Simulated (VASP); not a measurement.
# TlBr (Pm-3m) in VASP: settings compared, part 2 of 2

VASP 6.6.1. The steps go on from the part before.

## (4) Single point, PBE (volume scaled by 1.02)

File INCAR:

```
ALGO     = Normal         # electronic algorithm
EDIFF    = 1E-6           # SCF threshold, eV
ENCUT    = 500            # plane-wave cutoff, eV
GGA      = PE             # functional
GGA_COMPAT= F            
ISIF     = 2              # what is computed and relaxed
ISMEAR   = -1             # smearing method
LASPH    = T              # aspherical terms in the spheres
LCHARG   = T              # write CHGCAR
LELF     = T              # ELF
LREAL    = F              # projectors in reciprocal space
LVHAR    = T            
LWAVE    = F              # write WAVECAR
NBANDS   = 17             # bands
NELM     = 120            # most SCF steps
PREC     = Accurate       # precision mode
SIGMA    = 0.05           # smearing width, eV
```

File KPOINTS:

```
k-points
0
Gamma
  7 7 7
```

File POSCAR:

```
TlBr
1.0
    4.0063583840      0.0000000000      0.0000000000
    0.0000000000      4.0063583840      0.0000000000
    0.0000000000      0.0000000000      4.0063583840
Tl Br
1 1
Direct
    0.0000000000      0.0000000000      0.0000000000
    0.5000000000      0.5000000000      0.5000000000
```

Potentials or basis: VASP PAW PBE potentials, release 64 (Tl_d, Br).

The run is started by

```console
$ cat potpaw_PBE.64/Tl_d/POTCAR potpaw_PBE.64/Br/POTCAR > POTCAR
$ mpirun -np 1 vasp_std > vasp.out
```

OUTCAR:

```text
EDIFF = 1E-6
   ENCUT = 500
   GGA = PE
   ISIF = 2
   ISMEAR = -1
   LASPH = T
   LREAL = F
   NELM = 120
   PREC = Accurate

 ion  position               nearest neighbor table
   1  0.000  0.000  0.000-
   2  0.500  0.500  0.500-

  LATTYP: Found a simple cubic cell.
 ALAT       =     4.0063583840

  Lattice vectors:

 A1 = (   4.0063583840,   0.0000000000,   0.0000000000)
 A2 = (   0.0000000000,   4.0063583840,   0.0000000000)
 A3 = (   0.0000000000,   0.0000000000,   4.0063583840)

Analysis of symmetry for initial positions (statically):
=====================================================================
 Subroutine PRICEL returns:
 Original cell was already a primitive cell.

 Routine SETGRP: Setting up the symmetry group for a
 simple cubic supercell.

 Subroutine GETGRP returns: Found 48 space group operations
 (whereof 48 operations were pure point group operations)
 out of a pool of 48 trial point group operations.

The static configuration has the point symmetry O_h .

Analysis of symmetry for dynamics (positions and initial velocities):
=====================================================================
 Subroutine PRICEL returns:
 Original cell was already a primitive cell.

 Routine SETGRP: Setting up the symmetry group for a
 simple cubic supercell.

 Subroutine GETGRP returns: Found 48 space group operations
 (whereof 48 operations were pure point group operations)
 out of a pool of 48 trial point group operations.

The dynamic configuration has the point symmetry O_h .

 Subroutine INISYM returns: Found 48 space group operations
 (whereof 48 operations are pure point group operations),
 and found     1 'primitive' translations
[... 100 lines left out ...]
   PSTRESS=    0.0 pullay stress
   NELECT =      20.0000    total number of electrons
   NUPDOWN=      -1.0000    fix difference up-down
   EMIN   =  10.00;   EMAX   =-10.00  energy-range for DOS
   EFERMI =   0.00;   METHOD = LEGACY
   ISMEAR =    -1;   SIGMA  =   0.05  broadening in eV -4-tet -1-fermi 0-gaus
   EFERMI_NEDOS =   21; number of points for ismear=-14 and -15
   IALGO  =     38    algorithm
   IMIX   =      4    mixing-type and parameters
     AMIX     =   0.40;   BMIX     =  1.00
     AMIX_MAG =   1.60;   BMIX_MAG =  1.00
  volume/ion in A,a.u.               =      32.15       216.98
  Fermi-wavevector in a.u.,A,eV,Ry     =   1.109179  2.096045 16.738954  1.230278
  Thomas-Fermi vector in A             =   2.245716
   LORBIT       =      0    0 simple, 1 ext, 2 COOP (PROOUT), +10 PAW based schemes
   GGA     = PE    functional components
   LHFCALC =     F    Hartree Fock is set to
   AEXX    =    0.0000 exact exchange contribution
   IVDW    =     0    specifies the selected vdW correction
   LEPSILON=     F    determine dielectric tensor
   LRPA    =     F    only Hartree local field effects (RPA)
 non-spin polarized calculation
  energy-cutoff  :      500.00
  volume of cell :       64.31
 maximum number of plane-waves:      1647
 NGX is ok and might be reduce to    30
   NGX = 15   NGY = 15   NGZ = 15

 number of electron      20.0000006 magnetization

 Free energy of the ion-electron system (eV)
  ---------------------------------------------------
  ext. energy  EPLUGINS =         0.00000000
  ---------------------------------------------------
  free energy    TOTEN  =        -5.54054540 eV

  energy without entropy =       -5.54054540  energy(sigma->0) =       -5.54054540

 E-fermi :   3.0496     XC(G=0):  -8.8759

 val. band max:        2.0186921458   @ k =   0.4286   0.0000   0.0000
 cond. band min:       4.3449878173   @ k =   0.4286   0.0000   0.0000
 fundamental gap:      2.3262956715
 Fermi energy:         3.0496044814

 k-point     1 :       0.0000    0.0000    0.0000
  band No.  band energies     occupation
      1     -11.4473      2.00000
      2      -7.8943      2.00000
      3      -7.8943      2.00000
      4      -7.7277      2.00000
      5      -7.7277      2.00000
      6      -7.7277      2.00000
[... 377 lines left out ...]
      4      -7.8257      2.00000
      5      -7.6885      2.00000
      6      -7.6885      2.00000
[... 9 lines left out ...]
     16      14.4481      0.00000
     17      18.4225      0.00000

------------------------ aborting loop because EDIFF is reached ----------------------------------------

  FORCE on cell =-STRESS in cart. coord.  units (eV):
  Direction    XX          YY          ZZ          XY          YZ          ZX
  --------------------------------------------------------------------------------------
  -------------------------------------------------------------------------------------
  Total        0.2840535      0.2840535      0.2840535      0.0000000      0.0000000     -0.0000000
  in kB        7.0771988      7.0771988      7.0771988      0.0000000      0.0000000     -0.0000000
  external PRESSURE =       7.0771988 kB  Pullay stress =       0.0000000 kB

 VOLUME and BASIS-vectors are now :
 -----------------------------------------------------------------------------
  energy-cutoff  :      500.00
  volume of cell :       64.31
      direct lattice vectors                 reciprocal lattice vectors
     4.006358384  0.000000000  0.000000000     0.249603232  0.000000000  0.000000000
     0.000000000  4.006358384  0.000000000     0.000000000  0.249603232  0.000000000
     0.000000000  0.000000000  4.006358384     0.000000000  0.000000000  0.249603232

 POSITION                                       TOTAL-FORCE (eV/Angst)
 -----------------------------------------------------------------------------------
      0.00000      0.00000      0.00000         0.000000      0.000000      0.000000
      2.00318      2.00318      2.00318         0.000000      0.000000      0.000000
 -----------------------------------------------------------------------------------
    total drift:                               -0.000000     -0.000000     -0.000000

  FREE ENERGIE OF THE ION-ELECTRON SYSTEM (eV)
  ---------------------------------------------------
  free  energy   TOTEN  =        -5.5405453980 eV

  energy  without entropy=       -5.5405453979  energy(sigma->0) =       -5.54054540
```

It used 23 s of CPU time on 1 thread of AMD EPYC 7R13 Processor (Zen 3) (shared host).

Results:

* Free energy: -5.5405 eV
* Pressure: 0.7 GPa
* Band gap on the k mesh: 2.33 eV, direct

Caveat: spin-orbit coupling is left out, which moves the levels of the heavy elements. A k mesh can miss the band edges.

## (5) The runs side by side

| level | cell | gap on the mesh (eV) | pressure (GPa) |
| --- | --- | --- | --- |
| PBEsol | a = 3.980 Å, 2 atoms | 2.19 | -1.2 |
| PBE | a = 3.980 Å, 2 atoms | 2.30 | 1.2 |
| PBE | a = 4.006 Å, 2 atoms | 2.33 | 0.7 |

Alike in all rows: task single point; potentials or basis VASP PAW PBE potentials, release 64 (Tl_d, Br); no spin polarisation; k mesh 7 × 7 × 7; cutoff (eV) 500; smearing fermi-dirac 0.05 eV.

Caveats: spin-orbit coupling is left out, which moves the levels of the heavy elements; the PAW data sets were made with another functional, which shifts forces and pressure a little (some runs).

Absolute energies hang on the potentials; compare differences alone.
